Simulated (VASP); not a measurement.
# SiNi3 (P4/mmm) in VASP: single point with PBE

Aim: the single point of SiNi3 with PBE.

All numbers are computed with VASP 6.6.1; they aren't measurements. Logs are shortened: lines on timing, memory, paths and dates and some standing lists are left out, and cuts for length are marked.

## (1) The cell of the first run

Symmetry: P4/mmm, No. 123, tetragonal system. Conventional cell: a = 3.611 Å, b = 3.611 Å, c = 3.443 Å, α = 90.00°, β = 90.00°, γ = 90.00°. Within 3.3 Å of Si (site symmetry 4/mmm) lie 12 Ni at 2.49 to 2.55 Å. Ni (site symmetry mmm) has 4 Si at 2.49 Å and 8 Ni at 2.49 to 2.55 Å within 3.3 Å. Ni (site symmetry 4/mmm) has 8 Ni at 2.49 Å and 4 Si at 2.55 Å within 3.3 Å.

## (2) Single point, PBE (biaxial strain in the a-b plane: +3.0 %)

INCAR

```
SYSTEM = SiNi3
PREC     = Accurate       ! precision mode
ENCUT    = 520            ! plane-wave cutoff, eV
EDIFF    = 1E-6           ! SCF threshold, eV
ISMEAR   = 0              ! smearing method
SIGMA    = 0.1            ! smearing width, eV
LREAL    = .False.        ! projectors in reciprocal space
LASPH    = .True.         ! aspherical terms in the spheres
NELM     = 80             ! most SCF steps
ALGO     = Fast           ! electronic algorithm
ISIF     = 2              ! what is computed and relaxed
LWAVE    = .False.        ! write WAVECAR
LCHARG   = .False.        ! write CHGCAR
GGA      = PE             ! functional
NBANDS   = 25             ! bands
```

KPOINTS

```
regular mesh
0
Gamma
  14 14 14
  0 0 0
```

POSCAR

```
SiNi3
1.0
    3.6114474376      0.0000000000      0.0000000000
    0.0000000000      3.6114474376      0.0000000000
    0.0000000000      0.0000000000      3.4431469745
Si Ni
1 3
Direct
    0.0000000000      0.0000000000      0.0000000000
    0.0000000000      0.5000000000      0.5000000000
    0.5000000000      0.0000000000      0.5000000000
    0.5000000000      0.5000000000      0.0000000000
```

Potentials or basis: VASP PAW PBE potentials, release 64 (Si, Ni).

The run is started by

```console
cat potpaw_PBE.64/Si/POTCAR potpaw_PBE.64/Ni/POTCAR > POTCAR
mpirun -np 1 vasp_std > vasp.out
```

OUTCAR:

```text
SYSTEM = SiNi3
   PREC = Accurate
   ENCUT = 520
   EDIFF = 1E-6
   ISMEAR = 0
   LREAL = .False.
   LASPH = .True.
   NELM = 80
   ISIF = 2
   GGA = PE

 ion  position               nearest neighbor table
   1  0.000  0.000  0.000-   2 2.49   3 2.49   2 2.49   3 2.49   2 2.49   2 2.49   3 2.49   3 2.49
                             4 2.55   4 2.55   4 2.55   4 2.55
   2  0.000  0.500  0.500-   1 2.49   4 2.49   1 2.49   4 2.49   1 2.49   1 2.49   4 2.49   4 2.49
                             3 2.55   3 2.55   3 2.55   3 2.55
   3  0.500  0.000  0.500-   1 2.49   4 2.49   1 2.49   4 2.49   4 2.49   4 2.49   1 2.49   1 2.49
                             2 2.55   2 2.55   2 2.55   2 2.55
   4  0.500  0.500  0.000-   2 2.49   3 2.49   2 2.49   3 2.49   3 2.49   3 2.49   2 2.49   2 2.49
                             1 2.55   1 2.55   1 2.55   1 2.55

  LATTYP: Found a simple tetragonal cell.
 ALAT       =     3.6114474376
 C/A-ratio  =     0.9533980583

  Lattice vectors:

 A1 = (   3.6114474376,   0.0000000000,   0.0000000000)
 A2 = (   0.0000000000,   3.6114474376,   0.0000000000)
 A3 = (   0.0000000000,   0.0000000000,   3.4431469745)

Analysis of symmetry for initial positions (statically):
=====================================================================
 Subroutine PRICEL returns:
 Original cell was already a primitive cell.

 Routine SETGRP: Setting up the symmetry group for a
 simple tetragonal supercell.

 Subroutine GETGRP returns: Found 16 space group operations
 (whereof 16 operations were pure point group operations)
 out of a pool of 16 trial point group operations.

The static configuration has the point symmetry D_4h.

Analysis of symmetry for dynamics (positions and initial velocities):
=====================================================================
 Subroutine PRICEL returns:
 Original cell was already a primitive cell.

 Routine SETGRP: Setting up the symmetry group for a
 simple tetragonal supercell.

 Subroutine GETGRP returns: Found 16 space group operations
 (whereof 16 operations were pure point group operations)
 out of a pool of 16 trial point group operations.

The dynamic configuration has the point symmetry D_4h.

 Subroutine INISYM returns: Found 16 space group operations
 (whereof 16 operations are pure point group operations),
 and found     1 'primitive' translations

----------------------------------------------------------------------------------------

                                     Primitive cell

  volume of cell :      44.9074

  direct lattice vectors                    reciprocal lattice vectors
     3.611447438  0.000000000  0.000000000     0.276897288  0.000000000  0.000000000
     0.000000000  3.611447438  0.000000000     0.000000000  0.276897288  0.000000000
     0.000000000  0.000000000  3.443146974     0.000000000  0.000000000  0.290431982

  length of vectors
     3.611447438  3.611447438  3.443146974     0.276897288  0.276897288  0.290431982

  position of ions in fractional coordinates (direct lattice)
     0.000000000  0.000000000  0.000000000
     0.000000000  0.500000000  0.500000000
     0.500000000  0.000000000  0.500000000
     0.500000000  0.500000000  0.000000000

  ion indices of the primitive-cell ions
   primitive index   ion index
                 1           1
                 2           2
                 3           3
                 4           4

----------------------------------------------------------------------------------------

 KPOINTS: regular mesh

Automatic generation of k-mesh.
 Grid dimensions read from file:
 generate k-points for:   14   14   14

 Generating k-lattice:

  Cartesian coordinates                     Fractional coordinates (reciprocal lattice)
     0.019778378  0.000000000  0.000000000     0.071428571  0.000000000  0.000000000
     0.000000000  0.019778378  0.000000000     0.000000000  0.071428571  0.000000000
     0.000000000  0.000000000  0.020745142     0.000000000  0.000000000  0.071428571

  Length of vectors
     0.019778378  0.019778378  0.020745142

  Shift w.r.t. Gamma in fractional coordinates (k-lattice)
     0.000000000  0.000000000  0.000000000

 Subroutine IBZKPT returns following result:
 ===========================================

 Found    288 irreducible k-points:

 Following reciprocal coordinates:
            Coordinates               Weight
  0.000000  0.000000  0.000000      1.000000
  0.071429  0.000000  0.000000      4.000000
  0.142857  0.000000  0.000000      4.000000
  0.214286  0.000000  0.000000      4.000000
  0.285714  0.000000  0.000000      4.000000
  0.357143  0.000000  0.000000      4.000000
[... 16 lines left out ...]
  0.285714  0.214286  0.000000      8.000000
  0.357143  0.214286  0.000000      8.000000
 [... further k-points ...]
   k-points           NKPTS =    288   k-points in BZ     NKDIM =    288   number of bands    NBANDS=     25
   number of dos      NEDOS =    301   number of ions     NIONS =      4
   total plane-waves  NPLWV =  21952
   dimension x,y,z NGX =    28 NGY =   28 NGZ =   28
   dimension x,y,z NGXF=    56 NGYF=   56 NGZF=   56
   ions per type =               1   3
   NGX,Y,Z   is equivalent  to a cutoff of  12.89, 12.89, 13.52 a.u.
   NGXF,Y,Z  is equivalent  to a cutoff of  25.78, 25.78, 27.04 a.u.
 SYSTEM =  SiNi3
   PREC   = accura    normal or accurate (medium, high low for compatibility)
   ISTART =      0    job   : 0-new  1-cont  2-samecut
   ICHARG =      2    charge: 1-file 2-atom 10-const
   ISPIN  =      1    spin polarized calculation?
   LNONCOLLINEAR =      F non collinear calculations
   LSORBIT =      F    spin-orbit coupling
   LASPH  =      T    aspherical Exc in radial PAW
   ENCUT  =  520.0 eV  38.22 Ry    6.18 a.u.   6.71  6.71  6.40*2*pi/ulx,y,z
   NELM   =     80;   NELMIN=  2; NELMDL= -5     # of ELM steps
   EDIFF  = 0.1E-05   stopping-criterion for ELM
   LREAL  =      F    real-space projection
   EDIFFG = 0.1E-04   stopping-criterion for IOM
   NSW    =      0    number of steps for IOM
   IBRION =     -1    ionic relax: 0-MD 1-quasi-New 2-CG
   NFREE  =      0    steps in history (QN), initial steepest desc. (CG)
   ISIF   =      2    stress and relaxation
   ISYM   =      2    0-nonsym 1-usesym 2-fastsym
   POTIM  = 0.5000    time-step for ionic-motion
   TEBEG  =    0.0;   TEEND  =   0.0 temperature during run
   PSTRESS=    0.0 pullay stress
   NELECT =      34.0000    total number of electrons
   NUPDOWN=      -1.0000    fix difference up-down
   EMIN   =  10.00;   EMAX   =-10.00  energy-range for DOS
   EFERMI =   0.00;   METHOD = LEGACY
   ISMEAR =     0;   SIGMA  =   0.10  broadening in eV -4-tet -1-fermi 0-gaus
   EFERMI_NEDOS =   21; number of points for ismear=-14 and -15
   IALGO  =     68    algorithm
   IMIX   =      4    mixing-type and parameters
     AMIX     =   0.40;   BMIX     =  1.00
     AMIX_MAG =   1.60;   BMIX_MAG =  1.00
  volume/ion in A,a.u.               =      11.23        75.76
  Fermi-wavevector in a.u.,A,eV,Ry     =   1.492090  2.819642 30.291102  2.226333
  Thomas-Fermi vector in A             =   2.604662
   LORBIT       =      0    0 simple, 1 ext, 2 COOP (PROOUT), +10 PAW based schemes
   GGA     = PE    functional components
   LHFCALC =     F    Hartree Fock is set to
   AEXX    =    0.0000 exact exchange contribution
   IVDW    =     0    specifies the selected vdW correction
   LEPSILON=     F    determine dielectric tensor
   LRPA    =     F    only Hartree local field effects (RPA)
 non-spin polarized calculation
 RMM-DIIS sequential band-by-band and
 Gauss-broadening in eV      SIGMA  =   0.10
  energy-cutoff  :      520.00
  volume of cell :       44.91
 maximum number of plane-waves:      1235
 NGX is ok and might be reduce to    28

 number of electron      34.0000028 magnetization

 Free energy of the ion-electron system (eV)
  ---------------------------------------------------
  ext. energy  EPLUGINS =         0.00000000
  ---------------------------------------------------
  free energy    TOTEN  =       -23.61302355 eV

  energy without entropy =      -23.60372653  energy(sigma->0) =      -23.60837504

 E-fermi :  10.0615     XC(G=0): -12.8732

 val. band max:       10.0514382747   @ k =   0.4286   0.4286   0.3571
 cond. band min:      10.0730922415   @ k =   0.2143   0.0000   0.0714
 fundamental gap:      0.0216539669
 Fermi energy:        10.0614564975

 k-point     1 :       0.0000    0.0000    0.0000
  band No.  band energies     occupation
      1      -1.5575      2.00000
      2       5.4299      2.00000
      3       6.2170      2.00000
      4       6.2720      2.00000
      5       6.6988      2.00000
      6       6.7631      2.00000
[... 17 lines left out ...]
     24      20.0956      0.00000
     25      20.6433      0.00000

 k-point     2 :       0.0714    0.0000    0.0000
  band No.  band energies     occupation
      1      -1.5020      2.00000
      2       5.4326      2.00000
      3       6.1369      2.00000
      4       6.3001      2.00000
      5       6.6894      2.00000
      6       6.7650      2.00000
[... 17 lines left out ...]
     24      19.9571      0.00000
     25      20.4665      0.00000

 k-point     3 :       0.1429    0.0000    0.0000
  band No.  band energies     occupation
      1      -1.3374      2.00000
      2       5.3472      2.00000
      3       5.9435      2.00000
      4       6.4096      2.00000
      5       6.6606      2.00000
      6       6.7680      2.00000
[... 17 lines left out ...]
     24      19.6461      0.00000
     25      19.8702      0.00000

 k-point     4 :       0.2143    0.0000    0.0000
  band No.  band energies     occupation
      1      -1.0695      2.00000
      2       4.9002      2.00000
      3       5.9232      2.00000
      4       6.5847      2.00000
      5       6.6121      2.00000
      6       6.7648      2.00000
[... 17 lines left out ...]
     24      18.9609      0.00000
     25      19.4898      0.00000

 k-point     5 :       0.2857    0.0000    0.0000
  band No.  band energies     occupation
      1      -0.7116      2.00000
      2       4.1977      2.00000
      3       6.0543      2.00000
      4       6.5505      2.00000
      5       6.7492      2.00000
      6       6.8054      2.00000
[... 17 lines left out ...]
     24      17.9586      0.00000
     25      20.1173      0.00000

 k-point     6 :       0.3571    0.0000    0.0000
  band No.  band energies     occupation
      1      -0.2936      2.00000
      2       3.4575      2.00000
      3       6.2173      2.00000
      4       6.4899      2.00000
      5       6.7237      2.00000
      6       7.0396      2.00000
[... 17 lines left out ...]
     24      17.6210      0.00000
     25      20.9625      0.00000
[... 393 lines left out ...]
 k-point    21 :       0.5000    0.1429    0.0000
  band No.  band energies     occupation
      1       0.4748      2.00000
      2       2.7782      2.00000
      3       6.0514      2.00000
      4       6.4902      2.00000
      5       6.6332      2.00000
      6       7.2196      2.00000
[... 17 lines left out ...]
     24      18.7475      0.00000
     25      21.5281      0.00000

 k-point    22 :       0.2143    0.2143    0.0000
  band No.  band energies     occupation
      1      -0.5990      2.00000
      2       5.0798      2.00000
      3       5.3108      2.00000
      4       6.3258      2.00000
      5       6.6571      2.00000
      6       6.8258      2.00000
[... 17 lines left out ...]
     24      19.1919      0.00000
     25      20.1769      0.00000

 k-point    23 :       0.2857    0.2143    0.0000
  band No.  band energies     occupation
      1      -0.2558      2.00000
      2       4.5156      2.00000
      3       5.3719      2.00000
      4       6.4059      2.00000
      5       6.6266      2.00000
      6       6.9442      2.00000
[... 17 lines left out ...]
     24      18.9136      0.00000
     25      20.1392      0.00000

 k-point    24 :       0.3571    0.2143    0.0000
  band No.  band energies     occupation
      1       0.1413      2.00000
      2       3.8319      2.00000
      3       5.5128      2.00000
      4       6.4880      2.00000
      5       6.6007      2.00000
      6       7.1209      2.00000
[... 17 lines left out ...]
     24      19.4041      0.00000
     25      20.4514      0.00000

 [... further k-points ...]

------------------------ aborting loop because EDIFF is reached ----------------------------------------

  FORCE on cell =-STRESS in cart. coord.  units (eV):
  Direction    XX          YY          ZZ          XY          YZ          ZX
  --------------------------------------------------------------------------------------
  -------------------------------------------------------------------------------------
  Total       -2.6972793     -2.6972793     -1.0524710      0.0000000      0.0000000     -0.0000000
  in kB      -96.2317417    -96.2317417    -37.5493610      0.0000000      0.0000000     -0.0000000
  external PRESSURE =     -76.6709482 kB  Pullay stress =       0.0000000 kB

 VOLUME and BASIS-vectors are now :
 -----------------------------------------------------------------------------
  energy-cutoff  :      520.00
  volume of cell :       44.91
      direct lattice vectors                 reciprocal lattice vectors
     3.611447438  0.000000000  0.000000000     0.276897288  0.000000000  0.000000000
     0.000000000  3.611447438  0.000000000     0.000000000  0.276897288  0.000000000
     0.000000000  0.000000000  3.443146974     0.000000000  0.000000000  0.290431982

 POSITION                                       TOTAL-FORCE (eV/Angst)
 -----------------------------------------------------------------------------------
      0.00000      0.00000      0.00000         0.000000      0.000000      0.000000
      0.00000      1.80572      1.72157         0.000000      0.000000      0.000000
      1.80572      0.00000      1.72157         0.000000      0.000000      0.000000
      1.80572      1.80572      0.00000         0.000000      0.000000      0.000000
 -----------------------------------------------------------------------------------
    total drift:                                0.000000      0.000000      0.000000

  FREE ENERGIE OF THE ION-ELECTRON SYSTEM (eV)
  ---------------------------------------------------
  free  energy   TOTEN  =       -23.6130235508 eV

  energy  without entropy=      -23.6037265320  energy(sigma->0) =      -23.60837504
```

It took 4.9 min on 1 thread of Intel Xeon Platinum 8259CL at 2.50GHz (Skylake/Cascade Lake), shared host; peak memory 0.36 GiB.

What came out:

| Quantity | Value |
| --- | --- |
| Free energy | -23.6130 eV |
| Pressure | -7.7 GPa |
| Band gap on the k mesh | zero (bands 17 and 18 overlap by 0.32 eV) |

Levels at points of the mesh, in eV from the Fermi level:
```csv
k point,band 14,band 15,band 16,band 17,band 18,band 19,band 20,band 21
"(0.00, 0.00, 0.00)",-0.49,-0.29,-0.23,-0.11,0.08,0.08,4.35,5.84
"(0.50, 0.00, 0.00)",-1.15,-1.09,-0.49,0.08,3.09,3.68,4.82,4.86
"(0.50, 0.50, 0.00)",-1.36,-1.14,-0.97,-0.96,0.50,0.50,5.56,6.50
"(0.00, 0.00, 0.50)",-1.07,-1.07,-0.64,-0.11,3.57,3.57,4.66,4.98
"(0.50, 0.00, 0.50)",-1.24,-1.01,-0.96,-0.86,0.65,0.66,5.23,5.95
"(0.50, 0.50, 0.50)",-1.27,-1.06,-0.31,-0.24,-0.24,-0.14,1.03,3.76
```

Caveat: the cell differs from its parent crystal (biaxial strain in the a-b plane: +3.0 %); the stress differs along the axes, from -10 to -4 GPa. Spin polarisation is off, so any magnetic state and its effect on volume and gap are missing.

The gap in the log of VASP goes by the Fermi energy; the results here count the filled bands.